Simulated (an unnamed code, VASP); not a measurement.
**SnO in VASP and in the unnamed code**

The input INCAR:

```
ALGO     = Normal         # electronic algorithm
EDIFF    = 1E-6           # SCF threshold, eV
EDIFFG   = -0.01          # ionic threshold
ENCUT    = 600            # plane-wave cutoff, eV
GGA      = PS             # functional
IBRION   = 2              # ionic algorithm
ISIF     = 3              # what is computed and relaxed
ISMEAR   = 1              # smearing method
LASPH    = True           # aspherical terms in the spheres
LCHARG   = False          # write CHGCAR
LREAL    = False          # projectors in reciprocal space
LWAVE    = False          # write WAVECAR
NELM     = 60             # most SCF steps
NSW      = 80             # ionic steps
PREC     = Accurate       # precision mode
SIGMA    = 0.01           # smearing width, eV
```

Contents of KPOINTS:

```
k-points
0
Gamma
  6 6 6
```

The input POSCAR:

```
SnO
1.0
    3.7986000000      0.0000000000      0.0000000000
    0.0000000000      3.7986000000      0.0000000000
    0.0000000000      0.0000000000      4.8408000000
Sn O
2 2
Direct
    0.5000000000      0.0000000000      0.2369000000
    0.0000000000      0.5000000000      0.7631000000
    0.0000000000      0.0000000000      0.0000000000
    0.5000000000      0.5000000000      0.0000000000
```

Input for the unnamed code:

```yaml
crystal:
  lattice:
    - [3.7986, 0.0, 0.0]
    - [0.0, 3.7986, 0.0]
    - [0.0, 0.0, 4.8408]
  atoms:
    - { symbol: Sn, position: [0.5, 0.0, 0.2369] }
    - { symbol: Sn, position: [0.0, 0.5, 0.7631] }
    - { symbol: O, position: [0.0, 0.0, 0.0] }
    - { symbol: O, position: [0.5, 0.5, 0.0] }
kpoints:
  mp_grid:
    grid: [6, 6, 6]
    shift: [0.0, 0.0, 0.0]
hamiltonian:
  xc: pbesol
  dispersion: none
scf:
  occupations:
    method: cold
    width: 0.01
relax:
  cell: {}
```

Alike in both runs: task relaxation of cell and atoms; functional PBEsol; k mesh 6 × 6 × 6; no spin polarisation.

|  | VASP | unnamed code |
| --- | --- | --- |
| version | VASP 6.6.1 | unnamed code |
| potentials or method | VASP PAW PBE potentials, release 64 (Sn_d, O), cutoff 600 eV | plane waves, PAW |
| occupations | methfessel-paxton of order 1, width 0.01 eV | cold, width 0.01 eV |
| valence electrons in the cell | 40 | 40 |

```csv
,VASP,unnamed code,unnamed code less VASP
relaxed volume (Å³/atom),17.09,17.14,+0.047
relaxed length of the cell vector where the two differ most in proportion (Å),4.730,4.745,+0.0150
```

VASP's potentials were made for PBE, not for PBEsol.
